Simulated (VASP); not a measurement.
# Si3N in VASP: a series of runs, part 2 of 2

VASP 6.6.1. The steps go on from the part before.

### Step 3. Single point, PBE+D3(BJ)

Input file INCAR:

```
SYSTEM = Si3N
ALGO = Normal
DIPOL = 0.5 0.5 0.367
EDIFF = 1E-6
ENCUT = 520
GGA = PE
IDIPOL = 3
ISIF = 2
ISMEAR = 0
IVDW = 12
LASPH = .True.
LCHARG = .False.
LDIPOL = .True.
LREAL = .False.
LWAVE = .False.
NBANDS = 27
NELM = 80
PREC = Accurate
SIGMA = 0.05
```

Input file KPOINTS:

```
k-points
0
Gamma
  9 9 1
  0 0 0
```

Input file POSCAR:

```
Si3N
1.0
    3.8155170197      0.0000000000      0.0000000000
   -1.9077585099      3.3043346676      0.0000000000
    0.0000000000      0.0000000000     25.7913833664
Si N
6 2
Direct
    0.6666666667      0.3333333333      0.1550905565
    0.3333333333      0.6666666667      0.1859793801
    0.3333333333      0.6666666667      0.2774751471
    0.6666666667      0.3333333333      0.3070263804
    0.6666666667      0.3333333333      0.3997350368
    0.3333333333      0.6666666667      0.4261649408
    0.5000000000      1.0000000000      0.5696237056
    0.5000000000      1.0000000000      0.6122736087
```

Potentials or basis: VASP PAW PBE potentials, release 64 (Si, N).

Launch:

```console
cat potpaw_PBE.64/Si/POTCAR potpaw_PBE.64/N/POTCAR > POTCAR
mpirun -np 1 vasp_std > vasp.out
```

OUTCAR:

```text
SYSTEM = Si3N
   EDIFF = 1E-6
   ENCUT = 520
   GGA = PE
   ISIF = 2
   ISMEAR = 0
   IVDW = 12
   LASPH = .True.
   LREAL = .False.
   NELM = 80
   PREC = Accurate
 IVDW          = 12

 ion  position               nearest neighbor table
   1  0.667  0.333  0.155-   2 2.34   2 2.34   2 2.34
   2  0.333  0.667  0.186-   1 2.34   1 2.34   1 2.34   3 2.36
   3  0.333  0.667  0.277-   4 2.33   4 2.33   4 2.33   2 2.36
   4  0.667  0.333  0.307-   3 2.33   3 2.33   3 2.33   5 2.39
   5  0.667  0.333  0.400-   6 2.31   6 2.31   6 2.31   4 2.39
   6  0.333  0.667  0.426-   5 2.31   5 2.31   5 2.31
   7  0.500  0.000  0.570-   8 1.10
   8  0.500  0.000  0.612-   7 1.10

  LATTYP: Found a hexagonal cell.
 ALAT       =     3.8155170197
 C/A-ratio  =     6.7596038055

  Lattice vectors:

 A1 = (   3.8155170197,   0.0000000000,   0.0000000000)
 A2 = (  -1.9077585099,   3.3043346676,   0.0000000000)
 A3 = (   0.0000000000,   0.0000000000,  25.7913833664)

Analysis of symmetry for initial positions (statically):
[... 201 lines left out ...]
      5      -9.6602      2.00000
      6      -7.5213      2.00000
[... 709 lines left out ...]
     26       4.2714      0.00000
     27       5.0225      0.00000

 [... further k-points ...]

------------------------ aborting loop because EDIFF is reached ----------------------------------------

 vacuum level on the upper side and lower side of the slab       (xc-potential included)        -0.351        -0.097

 Edisp (eV)   -1.77290

 E8    (eV) :    -0.7372

  FORCE on cell =-STRESS in cart. coord.  units (eV):
  Direction    XX          YY          ZZ          XY          YZ          ZX
  --------------------------------------------------------------------------------------
  -------------------------------------------------------------------------------------
  Total       0.59364     0.59995     1.92032    -0.00000     0.02569    -0.00000
  in kB       2.92499     2.95605     9.46177    -0.00000     0.12656    -0.00000
  external pressure =        5.11 kB  Pullay stress =        0.00 kB

 VOLUME and BASIS-vectors are now :
 -----------------------------------------------------------------------------
  energy-cutoff  :      520.00
  volume of cell :      325.17
      direct lattice vectors                 reciprocal lattice vectors
     3.815517020  0.000000000  0.000000000     0.262087679  0.151316392  0.000000000
    -1.907758510  3.304334668  0.000000000     0.000000000  0.302632784  0.000000000
     0.000000000  0.000000000 25.791383366     0.000000000  0.000000000  0.038772639

 POSITION                                       TOTAL-FORCE (eV/Angst)
 -----------------------------------------------------------------------------------
      1.90776      1.10144      4.00000        -0.000000      0.002071      0.497654
     -0.00000      2.20289      4.79667        -0.000000      0.000521     -0.593445
     -0.00000      2.20289      7.15647        -0.000000      0.002591      0.118912
      1.90776      1.10144      7.91864         0.000000     -0.005428     -0.001799
      1.90776      1.10144     10.30972         0.000000     -0.002693      0.004803
     -0.00000      2.20289     10.99138         0.000000     -0.009558     -0.008730
      1.90776      0.00000     14.69138        -0.000000      0.022755     -2.157016
      1.90776      0.00000     15.79138         0.000000     -0.010259      2.139621
 -----------------------------------------------------------------------------------
    total drift:                                0.000000     -0.000020      0.000350

  FREE ENERGIE OF THE ION-ELECTRON SYSTEM (eV)
  ---------------------------------------------------
  free  energy   TOTEN  =       -48.4730756388 eV

  energy  without entropy=      -48.4702062307  energy(sigma->0) =      -48.47164093

 vacuum level on the upper side and lower side of the slab         4.102         4.366
```

stdout:

```text
POSCAR found type information on POSCAR SiN
 POSCAR found :  2 types and       8 ions
 scaLAPACK will be used
 LDA part: xc-table for (Slater+PW92), standard interpolation
 POSCAR, INCAR and KPOINTS ok, starting setup
 FFT: planning ... GRIDC
 FFT: planning ... GRID_SOFT
 FFT: planning ... GRID
 WAVECAR not read
 entering main loop
```

Wall time 9.6 min (1 thread of Intel Xeon 6975P-C (Granite Rapids), shared host); peak memory 0.48 GiB.

Results:

| Quantity | Value |
| --- | --- |
| Free energy | -48.4731 eV |
| Largest force | 2.157 eV/Å |
| Band gap on the k mesh | zero (bands 17 and 18 overlap by 0.08 eV) |
| Dispersion energy per atom | -0.222 eV |

Forces in eV/Å, atoms in the order of the input:
```
Si   0.000  0.002  0.498
Si   0.000  0.001 -0.593
Si   0.000  0.003  0.119
Si   0.000 -0.005 -0.002
Si   0.000 -0.003  0.005
Si   0.000 -0.010 -0.009
N    0.000  0.023 -2.157
N    0.000 -0.010  2.140
```

Caveat: the standard files for N, O and F lose accuracy on very short bonds.

### Step 4. Single point, PBE+D3(BJ)

Input file INCAR:

```
SYSTEM = Si3N
  PREC = Accurate
  ENCUT = 520
  EDIFF = 1E-6
  ISMEAR = 0
  SIGMA = 0.05
  LREAL = .FALSE.
  LASPH = .TRUE.
  NELM = 80
  ALGO = Normal
  ISIF = 2
  LWAVE = .FALSE.
  LCHARG = .TRUE.
  LDIPOL = .TRUE.
  IDIPOL = 3
  DIPOL = 0.5 0.5 0.367
  GGA = PE
  IVDW = 12
  LELF = .TRUE.
  LVHAR = .TRUE.
  LVACPOTAV = .TRUE.
  NBANDS = 27
```

Input file KPOINTS:

```
regular mesh
0
G
  9 9 1
  0 0 0
```

Changes to POSCAR since step 3:

```diff
@@ -14,3 +14,3 @@
     0.3333333333      0.6666666667      0.4261649408
-    0.5000000000      1.0000000000      0.5696237056
-    0.5000000000      1.0000000000      0.6122736087
+    0.6666666667      0.8333333333      0.5696237056
+    0.6666666667      0.8333333333      0.6122736087
```

Launch:

```console
cat potpaw_PBE.64/Si/POTCAR potpaw_PBE.64/N/POTCAR > POTCAR
mpirun -np 1 vasp_std > vasp.out
```

Run time: 8.1 min. Hardware: 1 thread of Intel Xeon 6975P-C (Granite Rapids), shared host; peak memory 0.47 GiB.

The run converged. Its results:

```
Free energy                : -48.4736 eV
Largest force              : 2.158 eV/Å
Band gap on the k mesh     : zero (bands 17 and 18 overlap by 0.08 eV)
Dispersion energy per atom : -0.222 eV
```

Forces in eV/Å, atoms in the order of the input:
```
Si  -0.001 -0.001  0.498
Si  -0.001  0.000 -0.593
Si   0.004  0.002  0.119
Si  -0.001 -0.001 -0.004
Si   0.001  0.000  0.007
Si  -0.013 -0.008 -0.007
N    0.021  0.012 -2.158
N   -0.009 -0.005  2.138
```

Levels at points of the mesh, in eV from the Fermi level:
| k point | band 13 | band 14 | band 15 | band 16 | band 17 | band 18 | band 19 | band 20 | band 21 | band 22 |
| --- | --- | --- | --- | --- | --- | --- | --- | --- | --- | --- |
| (0.00, 0.00, 0.00) | -0.73 | -0.65 | -0.65 | -0.02 | -0.02 | 0.83 | 1.48 | 2.54 | 2.55 | 2.55 |

Caveat: the standard files for N, O and F lose accuracy on very short bonds.

### Step 5. Overview

| cell | gap on the mesh (eV) | largest force (eV/Å) |
| --- | --- | --- |
| as given, atomic positions A | none | 2.18 |
| as given, atomic positions B | none | 2.16 |
| as given, atomic positions C | none | 2.16 |

Alike in all rows: task single point; level PBE+D3(BJ); potentials or basis VASP PAW PBE potentials, release 64 (Si, N); no spin polarisation; k mesh 9 × 9 × 1; cutoff (eV) 520; smearing gaussian 0.05 eV.

Caveats: the standard files for N, O and F lose accuracy on very short bonds.

Absolute energies hang on the potentials; compare differences alone.
